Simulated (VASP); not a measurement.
# Rb2ZrH4 in VASP: notebook, part 2 of 2

VASP 6.6.1.

### 3 Single point, PBE

This run uses another cell than the first one, of 24.06 Å³/atom.

INCAR

```
SYSTEM = Rb2ZrH4
PREC     = Accurate       ! precision mode
ENCUT    = 500            ! plane-wave cutoff, eV
EDIFF    = 1E-6           ! SCF threshold, eV
ISMEAR   = 0              ! smearing method
SIGMA    = 0.15           ! smearing width, eV
LREAL    = .False.        ! projectors in reciprocal space
LASPH    = .True.         ! aspherical terms in the spheres
NELM     = 120            ! most SCF steps
ALGO     = Normal         ! electronic algorithm
ISIF     = 2              ! what is computed and relaxed
LWAVE    = .False.        ! write WAVECAR
LCHARG   = .False.        ! write CHGCAR
GGA      = PE             ! functional
NBANDS   = 26             ! bands
GGA_COMPAT= .False.
```

KPOINTS

```
Automatic mesh
0
Gamma
  3 2 3
  0 0 0
```

POSCAR

```
Rb2ZrH4
1.0
    4.0677727341      0.0000000000      0.0334605133
    0.0000000000     11.3644724437      0.0000000000
   -1.8401485587      0.0000000000      3.6288172622
Rb Zr H
2 1 4
Direct
    0.5000000000      0.3015454766      0.5000000000
    0.5000000000      0.6984545234      0.5000000000
    0.0000000000      0.0000000000      0.0000000000
    0.0000000000      0.0000000000      0.5000000000
    0.5000000000      0.9580330341      0.5000000000
    0.5000000000      0.0419669659      0.5000000000
    0.5000000000      0.0000000000      0.0000000000
```

Potentials or basis: VASP PAW PBE potentials, release 64 (Rb_sv, Zr_sv, H).

Command:

```sh
> cat potpaw_PBE.64/Rb_sv/POTCAR potpaw_PBE.64/Zr_sv/POTCAR potpaw_PBE.64/H/POTCAR > POTCAR
> mpirun -np 1 vasp_std > vasp.out
```

OUTCAR:

```text
SYSTEM = Rb2ZrH4
   PREC = Accurate
   ENCUT = 500
   EDIFF = 1E-6
   ISMEAR = 0
   LREAL = .False.
   LASPH = .True.
   NELM = 120
   ISIF = 2
   GGA = PE

 ion  position               nearest neighbor table
   1  0.500  0.302  0.500-   6 2.95   3 4.04   3 4.04   2 4.51
   2  0.500  0.698  0.500-   5 2.95   3 4.04   3 4.04   1 4.51
   3  0.000  0.000  0.000-   7 2.03   7 2.03   4 2.03   4 2.03   6 2.20   5 2.20   5 2.20   6 2.20
                             1 4.04   2 4.04   1 4.04   2 4.04
   4  0.000  0.000  0.500-   3 2.03   3 2.03
   5  0.500  0.958  0.500-   3 2.20   3 2.20   2 2.95
   6  0.500  0.042  0.500-   3 2.20   3 2.20   1 2.95
   7  0.500  0.000  0.000-   3 2.03   3 2.03

  LATTYP: Found a simple monoclinic cell.
 ALAT       =     4.0679103508
 B/A-ratio  =     2.7936880274
 C/A-ratio  =     1.0001983989
 COS(beta)  =    -0.4449160160

  Lattice vectors:

 A1 = (   4.0677727341,   0.0000000000,   0.0334605133)
 A2 = (   0.0000000000,  11.3644724437,   0.0000000000)
 A3 = (  -1.8401485587,   0.0000000000,   3.6288172622)

Analysis of symmetry for initial positions (statically):
=====================================================================
 Subroutine PRICEL returns:
 Original cell was already a primitive cell.

 Routine SETGRP: Setting up the symmetry group for a
 simple monoclinic supercell.

 Subroutine GETGRP returns: Found  4 space group operations
 (whereof  4 operations were pure point group operations)
 out of a pool of  4 trial point group operations.

The static configuration has the point symmetry C_2h.

Analysis of symmetry for dynamics (positions and initial velocities):
=====================================================================
 Subroutine PRICEL returns:
 Original cell was already a primitive cell.

[... 123 lines left out ...]
  volume/ion in A,a.u.               =      24.06       162.40
  Fermi-wavevector in a.u.,A,eV,Ry     =   0.960303  1.814709 12.547040  0.922181
  Thomas-Fermi vector in A             =   2.089575
   LORBIT       =      0    0 simple, 1 ext, 2 COOP (PROOUT), +10 PAW based schemes
   GGA     = PE    functional components
   LHFCALC =     F    Hartree Fock is set to
   AEXX    =    0.0000 exact exchange contribution
   IVDW    =     0    specifies the selected vdW correction
   LEPSILON=     F    determine dielectric tensor
   LRPA    =     F    only Hartree local field effects (RPA)
 non-spin polarized calculation
 Gauss-broadening in eV      SIGMA  =   0.15
  energy-cutoff  :      500.00
  volume of cell :      168.45
 maximum number of plane-waves:      4303
 NGX is ok and might be reduce to    30

 number of electron      33.9999996 magnetization

 Free energy of the ion-electron system (eV)
  ---------------------------------------------------
  ext. energy  EPLUGINS =         0.00000000
  ---------------------------------------------------
  free energy    TOTEN  =       -22.16477012 eV

  energy without entropy =      -22.11716069  energy(sigma->0) =      -22.14096541

 E-fermi :   1.7057     XC(G=0):  -7.3386

 val. band max:        1.7046368535   @ k =   0.3333   0.5000   0.0000
 cond. band min:       1.7240761100   @ k =   0.0000   0.0000   0.0000
 fundamental gap:      0.0194392564
 Fermi energy:         1.7056754163

 k-point     1 :       0.0000    0.0000    0.0000
  band No.  band energies     occupation
      1     -47.7730      2.00000
      2     -26.8239      2.00000
      3     -26.8209      2.00000
      4     -25.8293      2.00000
      5     -25.7609      2.00000
      6     -25.6793      2.00000
[... 279 lines left out ...]
     25       5.1589      0.00000
     26       5.4014      0.00000

------------------------ aborting loop because EDIFF is reached ----------------------------------------

  FORCE on cell =-STRESS in cart. coord.  units (eV):
  Direction    XX          YY          ZZ          XY          YZ          ZX
  --------------------------------------------------------------------------------------
  -------------------------------------------------------------------------------------
  Total       -0.1251312      0.1007663     -0.4325964      0.0000000      0.0000000     -0.2816796
  in kB       -1.1901377      0.9584009     -4.1144773      0.0000000      0.0000000     -2.6790893
  external PRESSURE =      -1.4487380 kB  Pullay stress =       0.0000000 kB

 VOLUME and BASIS-vectors are now :
 -----------------------------------------------------------------------------
  energy-cutoff  :      500.00
  volume of cell :      168.45
      direct lattice vectors                 reciprocal lattice vectors
     4.067772734  0.000000000  0.033460513     0.244813603  0.000000000  0.124143314
     0.000000000 11.364472444  0.000000000     0.000000000  0.087993526  0.000000000
    -1.840148559  0.000000000  3.628817262    -0.002257372  0.000000000  0.274427184

 POSITION                                       TOTAL-FORCE (eV/Angst)
 -----------------------------------------------------------------------------------
      1.11381      3.42691      1.83114         0.000000     -0.007300     -0.000000
      1.11381      7.93757      1.83114         0.000000      0.007300     -0.000000
      0.00000      0.00000      0.00000         0.000000      0.000000     -0.000000
     -0.92007      0.00000      1.81441         0.000000      0.000000     -0.000000
      1.11381     10.88754      1.83114        -0.000000      0.068119      0.000000
      1.11381      0.47693      1.83114        -0.000000     -0.068119      0.000000
      2.03389      0.00000      0.01673         0.000000      0.000000     -0.000000
 -----------------------------------------------------------------------------------
    total drift:                                0.000000      0.000000     -0.000000

  FREE ENERGIE OF THE ION-ELECTRON SYSTEM (eV)
  ---------------------------------------------------
  free  energy   TOTEN  =       -22.1647701239 eV

  energy  without entropy=      -22.1171606879  energy(sigma->0) =      -22.14096541
```

OSZICAR:

```text
N       E                     dE             d eps       ncg     rms          rms(c)
DAV:   1     0.224096857276E+03    0.22410E+03   -0.14758E+04   528   0.109E+03
DAV:   2    -0.636201122848E+01   -0.23046E+03   -0.22344E+03   654   0.258E+02
DAV:   3    -0.251892670072E+02   -0.18827E+02   -0.18721E+02   870   0.672E+01
DAV:   4    -0.258000973842E+02   -0.61083E+00   -0.60954E+00   742   0.111E+01
DAV:   5    -0.258138364947E+02   -0.13739E-01   -0.13737E-01   732   0.148E+00    0.135E+01
DAV:   6    -0.227141457880E+02    0.30997E+01   -0.44648E+00   608   0.886E+00    0.506E+00
DAV:   7    -0.223083258938E+02    0.40582E+00   -0.55771E+00   784   0.520E+00    0.282E+00
DAV:   8    -0.221799043748E+02    0.12842E+00   -0.47581E-01   662   0.168E+00    0.189E+00
DAV:   9    -0.221729122751E+02    0.69921E-02   -0.30511E-01   670   0.146E+00    0.784E-01
DAV:  10    -0.221662565545E+02    0.66557E-02   -0.93312E-02   704   0.736E-01    0.295E-01
DAV:  11    -0.221650691677E+02    0.11874E-02   -0.55340E-03   644   0.340E-01    0.144E-01
DAV:  12    -0.221647634539E+02    0.30571E-03   -0.24787E-03   726   0.134E-01    0.374E-02
DAV:  13    -0.221647709503E+02   -0.74963E-05   -0.19080E-04   652   0.443E-02    0.120E-02
DAV:  14    -0.221647700242E+02    0.92602E-06   -0.14623E-05   654   0.196E-02    0.453E-03
DAV:  15    -0.221647701239E+02   -0.99622E-07   -0.15546E-06   504   0.676E-03
   1 F= -.22164770E+02 E0= -.22140965E+02  d E =-.476094E-01
```

stdout:

```text
POSCAR found type information on POSCAR RbZrH
 POSCAR found :  3 types and       7 ions
 scaLAPACK will be used
 LDA part: xc-table for (Slater+PW92), standard interpolation
 POSCAR, INCAR and KPOINTS ok, starting setup
 FFT: planning ... GRIDC
 FFT: planning ... GRID_SOFT
 FFT: planning ... GRID
 WAVECAR not read
 entering main loop
```

Wall time 48 s (1 thread of Intel Xeon 8481C, shared host); peak memory 0.27 GiB.

What came out:

- Free energy: -22.1648 eV
- Pressure: -0.1 GPa
- Largest force: 0.068 eV/Å
- Band gap on the k mesh: zero (bands 17 and 18 overlap by 0.32 eV)

Forces on the atoms (eV/Å):
```
Rb   0.000 -0.007  0.000
Rb   0.000  0.007  0.000
Zr   0.000  0.000  0.000
H    0.000  0.000  0.000
H    0.000  0.068  0.000
H    0.000 -0.068  0.000
H    0.000  0.000  0.000
```

Stress tensor (GPa, compression positive):
```
-0.12  0.00 -0.27
 0.00  0.10  0.00
-0.27  0.00 -0.41
```

Levels at points of the mesh, in eV from the Fermi level:
```
           k point  band 15  band 16  band 17  band 18  band 19  band 20
(0.00, 0.00, 0.00)    -3.15    -1.88    -1.41     0.02     0.86     1.24
(0.00, 0.50, 0.00)    -3.15    -2.02    -1.21    -0.09     1.16     1.24
```

Caveat: the k points lie up to 0.57 Å⁻¹ apart.

The gap in the log of VASP goes by the Fermi energy; the results here count the filled bands.